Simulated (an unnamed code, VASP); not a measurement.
# Two plane-wave programs on TiS2

Contents of INCAR:

```
SYSTEM = TiS2
  PREC = Accurate
  ENCUT = 400
  EDIFF = 1E-6
  ISMEAR = 0
  SIGMA = 0.04
  LREAL = .FALSE.
  LASPH = .TRUE.
  NELM = 120
  ALGO = Normal
  ISIF = 2
  LWAVE = .FALSE.
  LCHARG = .FALSE.
  LDIPOL = .TRUE.
  IDIPOL = 3
  DIPOL = 0.5 0.5 0.348
  GGA = PE
  IVDW = 12
  NBANDS = 19
  GGA_COMPAT = .FALSE.
  NELMDL = -8
```

The input KPOINTS:

```
regular mesh
0
G
  12 12 1
  0 0 0
```

The input POSCAR:

```
TiS2
1.0
    3.3300417331      0.0000000000      0.0000000000
   -1.6650208666      2.8839007365      0.0000000000
    0.0000000000      0.0000000000     25.6600000000
S Ti
2 1
Direct
    0.3333333333      0.6666666667      0.2919337586
    0.6666666667      0.3333333333      0.4046120108
    0.0000000000      0.0000000000      0.3483844123
```

Input for the unnamed code:

```yaml
crystal:
  lattice:
    - [3.3300417331, 0.0, 0.0]
    - [-1.6650208666, 2.8839007365, 0.0]
    - [0.0, 0.0, 25.66]
  atoms:
    - { symbol: S, position: [0.3333333333, 0.6666666667, 0.2919337586] }
    - { symbol: Ti, position: [0.0, 0.0, 0.3483844123] }
    - { symbol: S, position: [0.6666666667, 0.3333333333, 0.4046120108] }
basis:
  ecutwfc: 420
kpoints:
  mp_grid: { grid: [12, 12, 1] }
hamiltonian:
  xc: pbe
  dispersion: d3bj
  pseudopotentials: { kind: paw, paw: { folder: soft_1 } }
scf:
  occupations: { method: gaussian, width: 0.04 }
  n_extra_bands: 7
  max_iter: 160
output:
  forces: true
  eigenvalues: true
  write_density: true
  write_potential: true
  elf: true
  volumetric_format: npy
efield:
  axis: 3
  dipole_correction: true
```

Alike in both runs: task single point; functional PBE; dispersion D3(BJ); k mesh 12 × 12 × 1; occupations gaussian, width 0.04 eV; no spin polarisation.

```csv
,VASP,unnamed code
version,VASP 6.6.1,unnamed code
potentials or method,"VASP PAW PBE potentials, release 64 (S, Ti_sv)","scalar-relativistic, plane waves, PAW"
plane-wave cutoff (eV),400,420
valence electrons in the cell,24,24
```

VASP gave:

| Property | Result |
| --- | --- |
| gap on the k mesh at the Fermi level (eV) | none |
| rms of the force components (eV/Å) | 0.027 |

Question: What did the unnamed code give for the same quantities?

Answer: gap on the k mesh at the Fermi level (eV): none; rms of the force components (eV/Å): 0.022.

A gap of «none» marks a metal or a gap that the smearing closes.

How long it took:

|  | unnamed code | VASP |
| --- | --- | --- |
| wall time | 8.1 s | not given |
| run on | 2 threads | 1 core |
| processor | Intel Xeon Platinum 8259CL (Skylake/Cascade Lake) | Intel Xeon 8259CL |
| launch command | `dft run input.yaml --threads 2 --pin off --max-ram 5120MiB --backend cpu --events-out ev --progress --plain --runs-dir out` | `mpirun -np 1 vasp_std > vasp.out` |

Each run was timed once on a shared host, so it is rough. A run may also have computed things that aren't shown. The unnamed code was a development build.
